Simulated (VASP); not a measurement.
# AlP in VASP: notebook

The runs below take AlP through single point, with PBE+D3(BJ).

Everything below comes from runs of VASP 6.6.1. Logs are shortened: lines on timing, memory, paths and dates and some standing lists are left out, and cuts for length are marked.

### 1 The cell of the first run

The cell holds a slab with vacuum, 4 atoms: a = 3.926 Å, b = 3.926 Å, c = 17.518 Å, α = 90.00°, β = 90.00°, γ = 120.00°.

### 2 Single point, PBE+D3(BJ) (layers slid over each other, then relaxed in part)

INCAR

```
ALGO = Normal
DIPOL = 0.5 0.5 0.353
EDIFF = 1E-6
ENCUT = 400
GGA = PE
GGA_COMPAT = False
IDIPOL = 3
ISIF = 2
ISMEAR = 0
IVDW = 12
LASPH = True
LCHARG = False
LDIPOL = True
LREAL = False
LWAVE = False
NBANDS = 16
NELM = 120
NELMDL = -8
PREC = Accurate
SIGMA = 0.05
```

KPOINTS

```
k-points
0
Gamma
  9 9 1
```

POSCAR

```
AlP
1.0
    3.9263055728      0.0000000000      0.0000000000
   -1.9631527864      3.4002803691      0.0000000000
    0.0000000000      0.0000000000     17.5175036457
Al P
2 2
Direct
    0.3333333334      0.6666666667      0.2919097897
    0.8333333334      0.6666666667      0.4137532726
    0.6666666667      0.3333333333      0.2568859177
    0.5000000000      1.0000000000      0.4487703187
```

Potentials or basis: VASP PAW PBE potentials, release 64 (Al, P).

Command:

```console
cat potpaw_PBE.64/Al/POTCAR potpaw_PBE.64/P/POTCAR > POTCAR
mpirun -np 1 vasp_std > vasp.out
```

OUTCAR:

```text
EDIFF = 1E-6
   ENCUT = 400
   GGA = PE
   ISIF = 2
   ISMEAR = 0
   IVDW = 12
   LASPH = True
   LREAL = False
   NELM = 120
   NELMDL = -8
   PREC = Accurate
 IVDW          = 12

 ion  position               nearest neighbor table
   1  0.333  0.667  0.292-   3 2.35   3 2.35   3 2.35   2 2.90   2 2.90   4 2.97
   2  0.833  0.667  0.414-   4 2.35   4 2.35   4 2.35   1 2.90   1 2.90   3 2.97
   3  0.667  0.333  0.257-   1 2.35   1 2.35   1 2.35   2 2.97
   4  0.500  0.000  0.449-   2 2.35   2 2.35   2 2.35   1 2.97

  LATTYP: Found a hexagonal cell.
 ALAT       =     3.9263055728
 C/A-ratio  =     4.4615742002

  Lattice vectors:

 A1 = (   3.9263055728,   0.0000000000,   0.0000000000)
 A2 = (  -1.9631527864,   3.4002803691,   0.0000000000)
 A3 = (   0.0000000000,   0.0000000000,  17.5175036457)

Analysis of symmetry for initial positions (statically):
=====================================================================
 Subroutine PRICEL returns:
 Original cell was already a primitive cell.

 Routine SETGRP: Setting up the symmetry group for a
 hexagonal supercell.

 Subroutine GETGRP returns: Found  4 space group operations
 (whereof  2 operations were pure point group operations)
 out of a pool of 24 trial point group operations.

The static configuration has the point symmetry C_1h.
 The point group associated with its full space group is C_2h.

Analysis of symmetry for dynamics (positions and initial velocities):
=====================================================================
 Subroutine PRICEL returns:
 Original cell was already a primitive cell.

 Routine SETGRP: Setting up the symmetry group for a
 hexagonal supercell.

 Subroutine GETGRP returns: Found  4 space group operations
 (whereof  2 operations were pure point group operations)
 out of a pool of 24 trial point group operations.

The dynamic configuration has the point symmetry C_1h.
 The point group associated with its full space group is C_2h.

 Subroutine INISYM returns: Found  4 space group operations
 (whereof  2 operations are pure point group operations),
 and found     1 'primitive' translations

----------------------------------------------------------------------------------------

                                     Primitive cell

  volume of cell :     233.8681

  direct lattice vectors                    reciprocal lattice vectors
     3.926305573  0.000000000  0.000000000     0.254692352  0.147046698  0.000000000
    -1.963152786  3.400280369  0.000000000     0.000000000  0.294093396  0.000000000
     0.000000000  0.000000000 17.517503646     0.000000000  0.000000000  0.057085759

  length of vectors
     3.926305573  3.926305573 17.517503646     0.294093396  0.294093396  0.057085759

  position of ions in fractional coordinates (direct lattice)
     0.333333333  0.666666667  0.291909790
     0.833333333  0.666666667  0.413753273
     0.666666667  0.333333333  0.256885918
     0.500000000  0.000000000  0.448770319

  ion indices of the primitive-cell ions
   primitive index   ion index
                 1           1
                 2           2
                 3           3
                 4           4

----------------------------------------------------------------------------------------

 KPOINTS: k-points

Automatic generation of k-mesh.
 Grid dimensions read from file:
 generate k-points for:    9    9    1

 Generating k-lattice:

  Cartesian coordinates                     Fractional coordinates (reciprocal lattice)
     0.028299150  0.016338522  0.000000000     0.111111111  0.000000000  0.000000000
     0.000000000  0.032677044  0.000000000     0.000000000  0.111111111  0.000000000
     0.000000000  0.000000000  0.057085759     0.000000000  0.000000000  1.000000000

  Length of vectors
     0.032677044  0.032677044  0.057085759

  Shift w.r.t. Gamma in fractional coordinates (k-lattice)
     0.000000000  0.000000000  0.000000000

 Subroutine IBZKPT returns following result:
 ===========================================

 Found     25 irreducible k-points:

 Following reciprocal coordinates:
            Coordinates               Weight
  0.000000  0.000000  0.000000      1.000000
  0.111111 -0.000000  0.000000      4.000000
  0.000000  0.111111  0.000000      2.000000
  0.222222 -0.000000  0.000000      4.000000
  0.000000  0.222222  0.000000      2.000000
  0.333333  0.000000  0.000000      4.000000
[... 16 lines left out ...]
 -0.222222 -0.444444  0.000000      4.000000
  0.444444  0.333333  0.000000      4.000000
   k-points           NKPTS =     25   k-points in BZ     NKDIM =     25   number of bands    NBANDS=     16
   number of dos      NEDOS =    301   number of ions     NIONS =      4
   total plane-waves  NPLWV =  94080
   dimension x,y,z NGX =    28 NGY =   28 NGZ =  120
   dimension x,y,z NGXF=    56 NGYF=   56 NGZF=  240
   ions per type =               2   2
   NGX,Y,Z   is equivalent  to a cutoff of  11.86, 11.86, 11.39 a.u.
[... 78 lines left out ...]
      6      -2.9480      2.00000
[... 8 lines left out ...]
     15       2.8003      0.00000
     16       3.3911      0.00000

 k-point     2 :       0.1111   -0.0000    0.0000
  band No.  band energies     occupation
      1     -13.3000      2.00000
      2     -12.1829      2.00000
      3      -6.0816      2.00000
      4      -4.0665      2.00000
      5      -3.4563      2.00000
      6      -3.1586      2.00000
[... 8 lines left out ...]
     15       3.1390      0.00000
     16       3.4433      0.00000

 k-point     3 :       0.0000    0.1111    0.0000
  band No.  band energies     occupation
      1     -13.2972      2.00000
      2     -12.1866      2.00000
      3      -6.1203      2.00000
      4      -4.0610      2.00000
      5      -3.3500      2.00000
      6      -3.3389      2.00000
[... 8 lines left out ...]
     15       3.2297      0.00000
     16       3.2326      0.00000

 k-point     4 :       0.2222   -0.0000    0.0000
  band No.  band energies     occupation
      1     -12.9618      2.00000
      2     -11.9017      2.00000
      3      -6.1529      2.00000
      4      -5.2784      2.00000
      5      -4.5588      2.00000
      6      -3.5111      2.00000
[... 8 lines left out ...]
     15       3.9117      0.00000
     16       4.1146      0.00000

 k-point     5 :       0.0000    0.2222    0.0000
  band No.  band energies     occupation
      1     -12.9472      2.00000
      2     -11.9216      2.00000
      3      -6.3693      2.00000
      4      -5.0822      2.00000
      5      -4.4011      2.00000
      6      -3.8302      2.00000
[... 8 lines left out ...]
     15       3.9352      0.00000
     16       4.3182      0.00000

 k-point     6 :       0.3333    0.0000    0.0000
  band No.  band energies     occupation
      1     -12.4696      2.00000
      2     -11.5223      2.00000
      3      -7.1650      2.00000
      4      -6.0292      2.00000
      5      -4.8458      2.00000
      6      -3.8687      2.00000
[... 8 lines left out ...]
     15       4.8457      0.00000
     16       5.1250      0.00000
[... 267 lines left out ...]
 k-point    21 :      -0.4444    0.2222    0.0000
  band No.  band energies     occupation
      1     -12.2162      2.00000
      2     -11.3312      2.00000
      3      -6.9250      2.00000
      4      -6.8813      2.00000
      5      -4.7401      2.00000
      6      -4.6607      2.00000
[... 8 lines left out ...]
     15       4.3051      0.00000
     16       4.9501      0.00000

 k-point    22 :       0.3333    0.2222    0.0000
  band No.  band energies     occupation
      1     -11.7803      2.00000
      2     -11.1740      2.00000
      3      -7.7938      2.00000
      4      -6.7818      2.00000
      5      -5.6818      2.00000
      6      -4.8300      2.00000
[... 8 lines left out ...]
     15       5.0208      0.00000
     16       5.7115      0.00000

 k-point    23 :      -0.2222   -0.4444    0.0000
  band No.  band energies     occupation
      1     -11.6970      2.00000
      2     -11.2810      2.00000
      3      -7.8314      2.00000
      4      -6.6711      2.00000
      5      -5.8374      2.00000
      6      -4.6857      2.00000
[... 8 lines left out ...]
     15       5.2985      0.00000
     16       5.4836      0.00000

 k-point    24 :       0.4444    0.3333    0.0000
  band No.  band energies     occupation
      1     -11.8163      2.00000
      2     -11.1275      2.00000
      3      -7.6544      2.00000
      4      -7.0434      2.00000
      5      -5.4240      2.00000
      6      -4.9429      2.00000
[... 8 lines left out ...]
     15       4.9395      0.00000
     16       5.3209      0.00000

 [... further k-points ...]

------------------------ aborting loop because EDIFF is reached ----------------------------------------

 vacuum level on the upper side and lower side of the slab       (xc-potential included)        -0.140        -0.151

 Edisp (eV)   -0.84275

 E8    (eV) :    -0.3680

  FORCE on cell =-STRESS in cart. coord.  units (eV):
  Direction    XX          YY          ZZ          XY          YZ          ZX
  --------------------------------------------------------------------------------------
  -------------------------------------------------------------------------------------
  Total      -2.14234    -1.97322    -0.04365     0.00000    -4.18258     0.00000
  in kB     -14.67667   -13.51806    -0.29906     0.00000   -28.65393     0.00000
  external pressure =       -9.50 kB  Pullay stress =        0.00 kB

 VOLUME and BASIS-vectors are now :
 -----------------------------------------------------------------------------
  energy-cutoff  :      400.00
  volume of cell :      233.87
      direct lattice vectors                 reciprocal lattice vectors
     3.926305573  0.000000000  0.000000000     0.254692352  0.147046698  0.000000000
    -1.963152786  3.400280369  0.000000000     0.000000000  0.294093396  0.000000000
     0.000000000  0.000000000 17.517503646     0.000000000  0.000000000  0.057085759

 POSITION                                       TOTAL-FORCE (eV/Angst)
 -----------------------------------------------------------------------------------
      0.00000      2.26685      5.11353         0.000000      0.444800      0.006839
      1.96315      2.26685      7.24792         0.000000     -0.444800     -0.006839
      1.96315      1.13343      4.50000         0.000000      0.961830      0.003329
      1.96315      0.00000      7.86134        -0.000000     -0.961830     -0.003329
 -----------------------------------------------------------------------------------
    total drift:                                0.000000      0.000837      0.054687

  FREE ENERGIE OF THE ION-ELECTRON SYSTEM (eV)
  ---------------------------------------------------
  free  energy   TOTEN  =       -19.7637107816 eV

  energy  without entropy=      -19.7637107816  energy(sigma->0) =      -19.76371078

 vacuum level on the upper side and lower side of the slab         3.585         3.574
```

Wall time 2.9 min (1 thread of Intel Xeon 8259CL, shared host); peak memory 0.32 GiB.

What came out:

```
Free energy                : -19.7637 eV
Largest force              : 0.962 eV/Å
Band gap on the k mesh     : 0.88 eV (least direct gap 1.48 eV)
Dispersion energy per atom : -0.211 eV
```

Forces in eV/Å, atoms in the order of the input:
```
Al   0.000  0.445  0.007
Al   0.000 -0.445 -0.007
P    0.000  0.962  0.003
P    0.000 -0.962 -0.003
```

Caveat: the cell differs from its parent crystal (layers slid over each other, then relaxed in part).

### 3 Single point, PBE+D3(BJ) (layers slid over each other, then relaxed in part)

INCAR

```
SYSTEM = AlP
PREC     = Accurate       ! precision mode
ENCUT    = 400            ! plane-wave cutoff, eV
EDIFF    = 1E-6           ! SCF threshold, eV
ISMEAR   = 0              ! smearing method
SIGMA    = 0.05           ! smearing width, eV
LREAL    = .False.        ! projectors in reciprocal space
LASPH    = .True.         ! aspherical terms in the spheres
NELM     = 120            ! most SCF steps
ALGO     = Normal         ! electronic algorithm
ISIF     = 2              ! what is computed and relaxed
LWAVE    = .False.        ! write WAVECAR
LCHARG   = .True.         ! write CHGCAR
LDIPOL   = .True.       
IDIPOL   = 3            
DIPOL    = 0.5 0.5 0.353
GGA      = PE             ! functional
IVDW     = 12             ! dispersion correction
LELF     = .True.         ! ELF
LVHAR    = .True.       
LVACPOTAV= .True.       
NBANDS   = 16             ! bands
GGA_COMPAT= .False.      
NELMDL   = -8
```

KPOINTS

```
regular mesh
0
Gamma
  9 9 1
  0 0 0
```

POSCAR

```
AlP
1.0
    3.9263055728      0.0000000000      0.0000000000
   -1.9631527864      3.4002803691      0.0000000000
    0.0000000000      0.0000000000     17.5175036457
Al P
2 2
Direct
    0.3333333333      0.6666666667      0.2918968555
    0.8333333333      1.1666666667      0.4137366758
    0.6666666667      0.3333333333      0.2568859177
    0.5000000000      1.5000000000      0.4487477329
```

Potentials or basis: VASP PAW PBE potentials, release 64 (Al, P).

Command:

```console
cat potpaw_PBE.64/Al/POTCAR potpaw_PBE.64/P/POTCAR > POTCAR
mpirun -np 1 vasp_std > vasp.out
```

Run time: 3.4 min. Hardware: 1 thread of Intel Xeon 8259CL, shared host; peak memory 0.31 GiB.

It converged, with:

- Free energy: -19.7637 eV
- Largest force: 0.962 eV/Å
- Band gap on the k mesh: 0.88 eV (least direct gap 1.48 eV)
- Dispersion energy per atom: -0.211 eV

Forces on the atoms (eV/Å):
```
Al   0.385 -0.222  0.007
Al  -0.385  0.222 -0.007
P    0.833 -0.481  0.002
P   -0.833  0.481 -0.002
```

Levels at points of the mesh, in eV from the valence-band top:
```tsv
k point	band 5	band 6	band 7	band 8	band 9	band 10	band 11	band 12
(0.00, 0.00, 0.00)	-1.16	-1.09	-1.02	-0.50	2.00	2.49	3.42	3.77
```

Caveat: the cell differs from its parent crystal (layers slid over each other, then relaxed in part).

### 4 Single point, PBE+D3(BJ)

INCAR

```
SYSTEM = AlP
PREC     = Accurate       ! precision mode
ENCUT    = 400            ! plane-wave cutoff, eV
EDIFF    = 1E-6           ! SCF threshold, eV
ISMEAR   = 0              ! smearing method
SIGMA    = 0.05           ! smearing width, eV
LREAL    = .FALSE.        ! projectors in reciprocal space
LASPH    = .TRUE.         ! aspherical terms in the spheres
NELM     = 120            ! most SCF steps
ALGO     = Normal         ! electronic algorithm
ISIF     = 2              ! what is computed and relaxed
LWAVE    = .FALSE.        ! write WAVECAR
LCHARG   = .TRUE.         ! write CHGCAR
LDIPOL   = .TRUE.       
IDIPOL   = 3            
DIPOL    = 0.5 0.5 0.353
GGA      = PE             ! functional
IVDW     = 12             ! dispersion correction
LELF     = .TRUE.         ! ELF
LVHAR    = .TRUE.       
LVACPOTAV= .TRUE.       
NBANDS   = 16             ! bands
GGA_COMPAT= .FALSE.      
NELMDL   = -8
```

KPOINTS

```
Automatic mesh
0
G
  9 9 1
  0 0 0
```

POSCAR

```
AlP
1.0
    3.9263055728      0.0000000000      0.0000000000
   -1.9631527864      3.4002803691      0.0000000000
    0.0000000000      0.0000000000     17.5175036457
Al P
2 2
Direct
    0.3333333333      0.6666666667      0.2918827412
    0.8333333333      1.1666666667      0.4136428212
    0.6666666667      0.3333333333      0.2568859177
    0.5000000000      1.5000000000      0.4486747595
```

Command:

```console
cat potpaw_PBE.64/Al/POTCAR potpaw_PBE.64/P/POTCAR > POTCAR
mpirun -np 1 vasp_std > vasp.out
```

Run time: 3.2 min. Hardware: 1 thread of Intel Xeon 8259CL, shared host; peak memory 0.31 GiB.

Results (log left out):

| Item | Value |
| --- | --- |
| Free energy | -19.7637 eV |
| Largest force | 0.964 eV/Å |
| Band gap on the k mesh | 0.88 eV (least direct gap 1.48 eV) |
| Dispersion energy per atom | -0.211 eV |

Forces in eV/Å, atoms in the order of the input:
```
Al   0.386 -0.223  0.007
Al  -0.386  0.223 -0.004
P    0.834 -0.482 -0.001
P   -0.834  0.482 -0.001
```

Levels at points of the mesh, in eV from the valence-band top:
| k point | band 6 | band 7 | band 8 | band 9 | band 10 | band 11 |
| --- | --- | --- | --- | --- | --- | --- |
| (0.00, 0.00, 0.00) | -1.09 | -1.02 | -0.50 | 2.00 | 2.49 | 3.41 |

### 5 Single point, PBE+D3(BJ)

INCAR

```
SYSTEM = AlP
PREC = Accurate
ENCUT = 400
EDIFF = 1E-6
ISMEAR = -1
SIGMA = 0.05
LREAL = .FALSE.
LASPH = .TRUE.
NELM = 120
ALGO = Normal
ISIF = 2
LWAVE = .FALSE.
LCHARG = .TRUE.
LDIPOL = .TRUE.
IDIPOL = 3
DIPOL = 0.5 0.5 0.354
GGA = PE
IVDW = 12
LELF = .TRUE.
LVHAR = .TRUE.
LVACPOTAV = .TRUE.
NBANDS = 16
GGA_COMPAT = .FALSE.
NELMDL = -8
```

KPOINTS

```
regular mesh
0
G
  9 9 1
  0 0 0
```

POSCAR

```
AlP
1.0
    3.9263055728      0.0000000000      0.0000000000
   -1.9631527864      3.4002803691      0.0000000000
    0.0000000000      0.0000000000     17.5175036457
Al P
2 2
Direct
    0.3333333334      0.6666666667      0.2834356970
    0.5000000000      1.0000000000      0.4243201761
    0.6666666667      0.3333333333      0.2568859177
    0.1666666667      1.3333333333      0.4508632742
```

Command:

```console
cat potpaw_PBE.64/Al/POTCAR potpaw_PBE.64/P/POTCAR > POTCAR
mpirun -np 1 vasp_std > vasp.out
```

Run time: 2.7 min. Hardware: 1 thread of Intel Xeon 8259CL, shared host; peak memory 0.31 GiB.

It converged, with:

```yaml
Free_energy: -19.7039 eV
Largest_force: 0.584 eV/Å
Band_gap_on_the_k_mesh: 0.52 eV (least direct gap 0.60 eV)
Dispersion_energy_per_atom: -0.206 eV
```

Forces in eV/Å, atoms in the order of the input:
```
Al   0.000 -0.584  0.005
Al   0.000  0.584 -0.005
P    0.000 -0.500  0.001
P    0.000  0.500 -0.001
```

Levels at points of the mesh, in eV from the valence-band top:
| k point | band 4 | band 5 | band 6 | band 7 | band 8 | band 9 | band 10 | band 11 | band 12 | band 13 |
| --- | --- | --- | --- | --- | --- | --- | --- | --- | --- | --- |
| (0.00, 0.00, 0.00) | -1.19 | -1.19 | -1.00 | -0.74 | -0.69 | 1.84 | 2.47 | 3.61 | 4.25 | 4.45 |

### 6 Overview

| cell | smearing | gap on the mesh (eV) | largest force (eV/Å) |
| --- | --- | --- | --- |
| as given, atomic positions A | gaussian 0.05 eV | 0.88 | 0.96 |
| as given, atomic positions B | gaussian 0.05 eV | 0.88 | 0.96 |
| as given, atomic positions C | fermi-dirac 0.05 eV | 0.52 | 0.58 |

Alike in all rows: task single point; level PBE+D3(BJ); potentials or basis VASP PAW PBE potentials, release 64 (Al, P); no spin polarisation; k mesh 9 × 9 × 1; cutoff (eV) 400.

Absolute energies hang on the potentials; compare differences alone.
